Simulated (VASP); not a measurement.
# B2P3 in VASP: relaxation of cell and atoms with PBE

Aim: the relaxation of cell and atoms of B2P3 with PBE.

Everything below comes from runs of VASP 6.6.1. Logs are shortened: lines on timing, memory, paths and dates and some standing lists are left out, and cuts for length are marked.

### Step 1. The cell of the first run

The cell holds a disordered packing, 25 atoms: a = 7.015 Å, b = 7.223 Å, c = 7.246 Å, α = 89.15°, β = 90.07°, γ = 88.87°.

### Step 2. Relaxation of cell and atoms, PBE

File INCAR:

```
  PREC = Accurate
  ENCUT = 640
  EDIFF = 1E-7
  ISMEAR = 0
  SIGMA = 0.1
  LREAL = F
  LASPH = T
  NELM = 120
  ALGO = Normal
  ISIF = 3
  LWAVE = F
  LCHARG = F
  GGA = PE
  IBRION = 2
  NSW = 90
  EDIFFG = -0.04
  ISYM = 0
  GGA_COMPAT = F
  NELMIN = 4
  KPAR = 2
```

File KPOINTS:

```
Automatic mesh
0
Gamma
  2 2 2
  0.5 0.5 0.5
```

File POSCAR:

```
B2P3
1.0
    7.0141520000      0.0701380000     -0.0048670000
    0.0701380000      7.2226980000      0.0539610000
   -0.0048670000      0.0539610000      7.2453270000
P B
15 10
Direct
    0.3247250152      0.7150225959      0.7035553032
    0.6320637964      0.9769776778      0.8490110771
    0.6123833114      0.3408028027      0.1768738251
    0.1156924025      0.0576514200      0.8072024270
    0.5679863731      0.9523191025      0.3712381780
    0.8392029228      0.8852034345      0.1901115232
    0.9042123753      0.2556485443      0.8921127584
    0.5162972892      0.6522203896      0.4647500254
    0.1122108608      0.7182045760      0.4717732558
    0.0492330812      0.2132806909      0.3958618199
    0.3310430131      0.9212408554      0.1522991627
    0.1741148856      0.3568777669      0.1568056894
    0.8150476800      0.5671524094      0.5577352119
    0.3804940959      0.2246505364      0.7973439323
    0.1697120537      0.4598995524      0.7500401310
    0.7528746752      0.1076779632      0.0420700263
    0.6581115608      0.4545488447      0.8103599659
    0.7913209060      0.3190898247      0.4227696058
    0.4685499838      0.7894683849      0.9485306228
    0.0791698952      0.9587314790      0.3234593707
    0.8422230714      0.6326059821      0.0481105762
    0.0199620539      0.4869501036      0.9789678706
    0.6107290011      0.5730123527      0.0021949224
    0.2641986406      0.1488881943      0.0213367819
    0.7289138374      0.3120427225      0.6571955877
```

Potentials or basis: VASP PAW PBE potentials, release 64 (P, B).

Run with:

```bash
$ cat potpaw_PBE.64/P/POTCAR potpaw_PBE.64/B/POTCAR > POTCAR
$ mpirun -np 8 vasp_std > vasp.out
```

OUTCAR:

```text
PREC = Accurate
   ENCUT = 640
   EDIFF = 1E-7
   ISMEAR = 0
   LREAL = F
   LASPH = T
   NELM = 120
   ISIF = 3
   GGA = PE
   IBRION = 2
   NSW = 90
   EDIFFG = -0.04
   ISYM = 0
   NELMIN = 4

 ion  position               nearest neighbor table
   1  0.325  0.715  0.704-  19 2.12  15 2.18   8 2.24   9 2.24   4 2.96
   2  0.632  0.977  0.849-  16 1.91  19 1.92  14 2.51   7 2.82   6 2.93
   3  0.612  0.341  0.177-  23 2.09  16 2.18  18 2.18
   4  0.116  0.058  0.807-  24 1.99   7 2.14  14 2.24   1 2.96
   5  0.568  0.952  0.371-   8 2.30  11 2.31   6 2.36
   6  0.839  0.885  0.190-  16 2.00  20 2.02  21 2.11   5 2.36   2 2.93
   7  0.904  0.256  0.892-  16 1.86  22 1.98  25 2.13   4 2.14  17 2.30  15 2.60  12 2.81   2 2.82

   8  0.516  0.652  0.465-   1 2.24  13 2.27   5 2.30   9 2.87
   9  0.112  0.718  0.472-  20 2.04   1 2.24  13 2.45  15 2.75   8 2.87
  10  0.049  0.213  0.396-  20 1.93  18 1.96  12 2.20
  11  0.331  0.921  0.152-  24 1.94  19 2.01  20 2.17   5 2.31
  12  0.174  0.357  0.157-  24 1.90  22 1.91  10 2.20   7 2.81
  13  0.815  0.567  0.558-  18 2.06  25 2.07   8 2.27  17 2.28   9 2.45  15 2.93
  14  0.380  0.225  0.797-  24 1.90   4 2.24  15 2.25   2 2.51
  15  0.170  0.460  0.750-  22 1.97   1 2.18  14 2.25   7 2.60   9 2.75  13 2.93
  16  0.753  0.108  0.042-   7 1.86   2 1.91   6 2.00   3 2.18
  17  0.658  0.455  0.810-  25 1.60  23 1.67  13 2.28   7 2.30
  18  0.791  0.319  0.423-  25 1.75  10 1.96  13 2.06   3 2.18
  19  0.469  0.789  0.949-  23 1.87   2 1.92  11 2.01   1 2.12
  20  0.079  0.959  0.323-  10 1.93   6 2.02   9 2.04  11 2.17
  21  0.842  0.633  0.048-  22 1.70  23 1.72   6 2.11
  22  0.020  0.487  0.979-  21 1.70  12 1.91  15 1.97   7 1.98
  23  0.611  0.573  0.002-  17 1.67  21 1.72  19 1.87   3 2.09
  24  0.264  0.149  0.021-  14 1.90  12 1.90  11 1.94   4 1.99
  25  0.729  0.312  0.657-  17 1.60  18 1.75  13 2.07   7 2.13

IMPORTANT INFORMATION: All symmetrisations will be switched off!
NOSYMM: (Re-)initialisation of all symmetry stuff for point group C_1.

----------------------------------------------------------------------------------------

                                     Primitive cell

  volume of cell :     367.0000

  direct lattice vectors                    reciprocal lattice vectors
     7.014152000  0.070138000 -0.004867000     0.142582836 -0.001385383  0.000106097
     0.070138000  7.222698000  0.053961000    -0.001385383  0.138473583 -0.001032240
    -0.004867000  0.053961000  7.245327000     0.000106097 -0.001032240  0.138027755

  length of vectors
     7.014504352  7.223240099  7.245529574     0.142589606  0.138484360  0.138031655

  position of ions in fractional coordinates (direct lattice)
     0.324725015  0.715022596  0.703555303
     0.632063796  0.976977678  0.849011077
     0.612383311  0.340802803  0.176873825
     0.115692403  0.057651420  0.807202427
     0.567986373  0.952319102  0.371238178
     0.839202923  0.885203434  0.190111523
[... 17 lines left out ...]
     0.264198641  0.148888194  0.021336782
     0.728913837  0.312042723  0.657195588

  ion indices of the primitive-cell ions
   primitive index   ion index
                 1           1
                 2           2
                 3           3
                 4           4
                 5           5
                 6           6
[... 17 lines left out ...]
                24          24
                25          25

----------------------------------------------------------------------------------------

 KPOINTS: Automatic mesh

Automatic generation of k-mesh.
 Grid dimensions read from file:
 generate k-points for:    2    2    2

 Generating k-lattice:

  Cartesian coordinates                     Fractional coordinates (reciprocal lattice)
     0.071291418 -0.000692691  0.000053048     0.500000000  0.000000000  0.000000000
    -0.000692691  0.069236791 -0.000516120     0.000000000  0.500000000  0.000000000
     0.000053048 -0.000516120  0.069013877     0.000000000  0.000000000  0.500000000

  Length of vectors
     0.071294803  0.069242180  0.069015828

  Shift w.r.t. Gamma in fractional coordinates (k-lattice)
     0.500000000  0.500000000  0.500000000

 Subroutine IBZKPT returns following result:
 ===========================================

 Found      4 irreducible k-points:

 Following reciprocal coordinates:
            Coordinates               Weight
  0.250000  0.250000  0.250000      2.000000
 -0.250000  0.250000  0.250000      2.000000
  0.250000 -0.250000  0.250000      2.000000
 -0.250000 -0.250000  0.250000      2.000000
   k-points           NKPTS =      4   k-points in BZ     NKDIM =      4   number of bands    NBANDS=     68
   number of dos      NEDOS =    301   number of ions     NIONS =     25
   total plane-waves  NPLWV = 216000
   dimension x,y,z NGX =    60 NGY =   60 NGZ =   60
   dimension x,y,z NGXF=   120 NGYF=  120 NGZF=  120
   ions per type =              15  10
   NGX,Y,Z   is equivalent  to a cutoff of  14.22, 13.81, 13.77 a.u.
   NGXF,Y,Z  is equivalent  to a cutoff of  28.44, 27.62, 27.53 a.u.
 SYSTEM =  unknown system
   PREC   = accura    normal or accurate (medium, high low for compatibility)
   ISTART =      0    job   : 0-new  1-cont  2-samecut
   ICHARG =      2    charge: 1-file 2-atom 10-const
   ISPIN  =      1    spin polarized calculation?
   LNONCOLLINEAR =      F non collinear calculations
   LSORBIT =      F    spin-orbit coupling
   LASPH  =      T    aspherical Exc in radial PAW
   ENCUT  =  640.0 eV  47.04 Ry    6.86 a.u.  14.47 14.90 14.95*2*pi/ulx,y,z
   NELM   =    120;   NELMIN=  4; NELMDL= -5     # of ELM steps
   EDIFF  = 0.1E-06   stopping-criterion for ELM
   LREAL  =      F    real-space projection
   EDIFFG = -.4E-01   stopping-criterion for IOM
   NSW    =     90    number of steps for IOM
   IBRION =      2    ionic relax: 0-MD 1-quasi-New 2-CG
   NFREE  =      1    steps in history (QN), initial steepest desc. (CG)
   ISIF   =      3    stress and relaxation
   ISYM   =      0    0-nonsym 1-usesym 2-fastsym
   POTIM  = 0.5000    time-step for ionic-motion
   TEBEG  =    0.0;   TEEND  =   0.0 temperature during run
   PSTRESS=    0.0 pullay stress
   NELECT =     105.0000    total number of electrons
   NUPDOWN=      -1.0000    fix difference up-down
   EMIN   =  10.00;   EMAX   =-10.00  energy-range for DOS
   EFERMI =   0.00;   METHOD = LEGACY
   ISMEAR =     0;   SIGMA  =   0.10  broadening in eV -4-tet -1-fermi 0-gaus
   EFERMI_NEDOS =   21; number of points for ismear=-14 and -15
   IALGO  =     38    algorithm
   IMIX   =      4    mixing-type and parameters
     AMIX     =   0.40;   BMIX     =  1.00
     AMIX_MAG =   1.60;   BMIX_MAG =  1.00
  volume/ion in A,a.u.               =      14.68        99.07
  Fermi-wavevector in a.u.,A,eV,Ry     =   1.078738  2.038519 15.832764  1.163675
  Thomas-Fermi vector in A             =   2.214684
   LORBIT       =      0    0 simple, 1 ext, 2 COOP (PROOUT), +10 PAW based schemes
   GGA     = PE    functional components
   LHFCALC =     F    Hartree Fock is set to
   AEXX    =    0.0000 exact exchange contribution
   IVDW    =     0    specifies the selected vdW correction
   LEPSILON=     F    determine dielectric tensor
   LRPA    =     F    only Hartree local field effects (RPA)
 conjugate gradient relaxation of ions
 non-spin polarized calculation
 Gauss-broadening in eV      SIGMA  =   0.10
  energy-cutoff  :      640.00
  volume of cell :      367.00
 maximum number of plane-waves:     13511
 NGX is ok and might be reduce to    60

--------------------------------------- Ionic step        1  -------------------------------------------

 number of electron     104.9999999 magnetization

 Free energy of the ion-electron system (eV)
  ---------------------------------------------------
  ext. energy  EPLUGINS =         0.00000000
  ---------------------------------------------------
  free energy    TOTEN  =      -138.65942067 eV

  energy without entropy =     -138.61501333  energy(sigma->0) =     -138.63721700

------------------------ aborting loop because EDIFF is reached ----------------------------------------

  FORCE on cell =-STRESS in cart. coord.  units (eV):
  Direction    XX          YY          ZZ          XY          YZ          ZX
  --------------------------------------------------------------------------------------
  -------------------------------------------------------------------------------------
  Total       -0.5647381     -5.3166891     -2.2505929      6.2959076     -0.5594262      0.6640035
  in kB       -2.4654239    -23.2105707     -9.8252020     27.4854528     -2.4422346      2.8987779
  external PRESSURE =     -11.8337322 kB  Pullay stress =       0.0000000 kB
[... 158 lines left out ...]
  FREE ENERGIE OF THE ION-ELECTRON SYSTEM (eV)
  ---------------------------------------------------
  free  energy   TOTEN  =      -139.3888552368 eV

  energy  without entropy=     -139.3459868357  energy(sigma->0) =     -139.36742104

[... ionic steps 4 to 61 ...]

--------------------------------------- Ionic step       62  -------------------------------------------

 number of electron     104.9999999 magnetization

------------------------ aborting loop because EDIFF is reached ----------------------------------------

  FORCE on cell =-STRESS in cart. coord.  units (eV):
  Direction    XX          YY          ZZ          XY          YZ          ZX
  --------------------------------------------------------------------------------------
  -------------------------------------------------------------------------------------
  Total        0.0866337     -0.0720588      0.1955209      0.0300283      0.0511337     -0.0040124
  in kB        0.3902998     -0.3246377      0.8808559      0.1352828      0.2303662     -0.0180768
  external PRESSURE =       0.3155060 kB  Pullay stress =       0.0000000 kB
[... 103 lines left out ...]
  energy  without entropy=     -141.4203043558  energy(sigma->0) =     -141.42199295

--------------------------------------- Ionic step       64  -------------------------------------------

 number of electron     104.9999999 magnetization

 Free energy of the ion-electron system (eV)
  ---------------------------------------------------
  ext. energy  EPLUGINS =         0.00000000
  ---------------------------------------------------
  free energy    TOTEN  =      -141.42439286 eV

  energy without entropy =     -141.42116508  energy(sigma->0) =     -141.42277897

 E-fermi :   6.3167     XC(G=0): -10.2369

 val. band max:        6.1681655961   @ k =  -0.2500  -0.2500   0.2500
 cond. band min:       6.4667360393   @ k =  -0.2500   0.2500   0.2500
 fundamental gap:      0.2985704432
 Fermi energy:         6.3166745716

 k-point     1 :       0.2500    0.2500    0.2500
  band No.  band energies     occupation
      1      -9.1050      2.00000
      2      -8.1795      2.00000
      3      -7.7705      2.00000
      4      -7.3352      2.00000
      5      -6.9138      2.00000
      6      -6.5851      2.00000
[... 56 lines left out ...]
     63       9.0606      0.00000
     64       9.1324      0.00000

 k-point     2 :      -0.2500    0.2500    0.2500
  band No.  band energies     occupation
      1      -9.0326      2.00000
      2      -8.3364      2.00000
      3      -7.7620      2.00000
      4      -7.3396      2.00000
      5      -7.0739      2.00000
      6      -6.4778      2.00000
[... 56 lines left out ...]
     63       9.0267      0.00000
     64       9.1623      0.00000

 k-point     3 :       0.2500   -0.2500    0.2500
  band No.  band energies     occupation
      1      -9.0409      2.00000
      2      -8.3352      2.00000
      3      -7.8243      2.00000
      4      -7.1981      2.00000
      5      -7.0005      2.00000
      6      -6.6246      2.00000
[... 56 lines left out ...]
     63       8.9773      0.00000
     64       9.2116      0.00000

 k-point     4 :      -0.2500   -0.2500    0.2500
  band No.  band energies     occupation
      1      -9.0330      2.00000
      2      -8.3577      2.00000
      3      -7.8284      2.00000
      4      -7.2674      2.00000
      5      -6.7960      2.00000
      6      -6.6028      2.00000
[... 56 lines left out ...]
     63       8.9323      0.00000
     64       9.1650      0.00000
 [bands above 64 left out]

------------------------ aborting loop because EDIFF is reached ----------------------------------------

  FORCE on cell =-STRESS in cart. coord.  units (eV):
  Direction    XX          YY          ZZ          XY          YZ          ZX
  --------------------------------------------------------------------------------------
  -------------------------------------------------------------------------------------
  Total       -0.0242601     -0.0663471      0.0214679      0.0408011     -0.0115899      0.0361790
  in kB       -0.1092598     -0.2988071      0.0966850      0.1837557     -0.0521975      0.1629391
  external PRESSURE =      -0.1037940 kB  Pullay stress =       0.0000000 kB
[... 40 lines left out ...]
  FREE ENERGIE OF THE ION-ELECTRON SYSTEM (eV)
  ---------------------------------------------------
  free  energy   TOTEN  =      -141.4243928603 eV

  energy  without entropy=     -141.4211650818  energy(sigma->0) =     -141.42277897

 reached required accuracy - stopping structural energy minimisation
```

Wall time 27 min (8 MPI ranks of Intel Xeon Platinum 8259CL at 2.50GHz (Skylake/Cascade Lake), shared host); peak memory 0.26 GiB.

Results:

```
Free energy                           : -141.4244 eV
Relaxed volume                        : 14.23 Å³/atom
Relaxed cell                          : a = 6.904 Å, b = 7.279 Å, c = 7.194 Å, α = 87.58°, β = 82.27°, γ = 83.38°
Space group after relaxing (to 0.1 Å) : P1 (No. 1)
Energy gained by relaxing             : 110.6 meV/atom
Ionic steps                           : 64
Pressure after relaxing               : 0.0 GPa
Largest force after relaxing          : 0.036 eV/Å
Band gap on the k mesh                : zero (an odd number of electrons rules out a gap without spin polarisation)
```

Forces in eV/Å, atoms in the order of the input:
```
P    0.000 -0.008  0.004
P    0.000  0.011  0.004
P    0.019  0.019  0.012
P   -0.009 -0.006  0.007
P   -0.012 -0.003 -0.001
P    0.003  0.010  0.000
P   -0.002  0.003  0.007
P    0.001 -0.005  0.000
P   -0.007 -0.015 -0.031
P    0.002 -0.004 -0.002
P    0.012 -0.006  0.009
P    0.000 -0.001 -0.015
P    0.006 -0.013  0.004
P   -0.016 -0.008  0.001
P    0.002 -0.002 -0.009
B    0.003  0.007  0.010
B    0.005 -0.005  0.005
B    0.007 -0.004  0.009
B    0.005  0.017  0.006
B   -0.007 -0.007 -0.007
B    0.011  0.012 -0.010
B    0.004  0.010 -0.005
B    0.002 -0.005 -0.002
B   -0.021  0.007  0.005
B   -0.009 -0.002  0.002
```

Step by step:
```tsv
step	energy change (eV)	largest force (eV/Å)	pressure (GPa)	volume (Å³)
1	0.0000	1.7644	-1.18	367.00
3	-0.7294	1.1313	0.18	361.11
5	-0.9871	1.2603	0.25	359.95
7	-1.0872	0.6771	-0.17	360.35
9	-1.1755	0.4455	-0.12	359.68
11	-1.2290	0.3333	0.15	358.47
13	-1.2719	0.4874	-0.16	358.83
15	-1.3008	0.5933	-0.08	358.24
17	-1.3527	0.4894	0.44	356.51
19	-1.4173	0.4440	-0.20	357.53
21	-1.5120	0.5784	0.11	356.36
23	-1.6317	0.7147	0.12	356.38
25	-1.7642	1.0186	-0.50	357.43
27	-1.8988	0.9246	0.14	355.24
29	-2.0765	0.8262	0.32	354.63
31	-2.2804	0.8144	-0.41	357.00
33	-2.4563	0.8825	0.40	354.90
35	-2.5881	0.4952	-0.52	356.52
37	-2.6496	0.3901	0.43	354.05
39	-2.6818	0.3632	0.03	355.44
41	-2.7064	0.3201	-0.13	356.65
43	-2.7198	0.1863	0.11	356.39
45	-2.7284	0.1461	-0.06	356.98
47	-2.7344	0.1307	-0.04	356.98
49	-2.7395	0.1690	0.08	356.58
51	-2.7448	0.1361	-0.06	356.89
53	-2.7507	0.1086	-0.06	356.71
55	-2.7555	0.1042	0.03	356.11
57	-2.7589	0.0893	0.01	355.91
59	-2.7616	0.0959	0.00	355.79
61	-2.7633	0.0866	-0.01	355.75
63	-2.7643	0.0470	0.03	355.64
64	-2.7650	0.0355	-0.01	355.75
```

Final structure:
```
CELL_PARAMETERS angstrom
6.87664 0.40477 0.46682
0.40459 7.26600 0.14297
0.47658 0.13698 7.17734
ATOMIC_POSITIONS crystal
P 0.34283 0.76952 0.77326
P 0.67937 0.94857 0.84484
P 0.59696 0.33889 0.17897
P 0.14439 0.06123 0.78235
P 0.54711 0.96535 0.36505
P 0.84163 0.89481 0.18185
P 0.90811 0.29251 0.89690
P 0.49083 0.69360 0.49299
P 0.08023 0.67436 0.47145
P 0.01191 0.19483 0.39975
P 0.33612 0.92232 0.15828
P 0.19845 0.33807 0.16628
P 0.78914 0.55752 0.53635
P 0.43836 0.15832 0.76678
P 0.18099 0.54125 0.75202
B 0.74471 0.11641 0.03532
B 0.71342 0.44465 0.77818
B 0.73694 0.32581 0.41125
B 0.50203 0.76315 0.97139
B 0.06487 0.92447 0.32456
B 0.84050 0.65569 0.06274
B 0.03135 0.49505 0.00392
B 0.64548 0.55224 0.99809
B 0.27923 0.13669 0.00382
B 0.61551 0.31489 0.63532
```

Caveat: the k points lie up to 0.46 Å⁻¹ apart in the final cell, too coarse for converged energies and pressures of a metal; the atoms stand as in a frame of molecular dynamics; an odd number of electrons without spin polarisation forces a metal; a magnetic or distorted state may lie lower.

The gap in the log of VASP goes by the Fermi energy; the results here count the filled bands.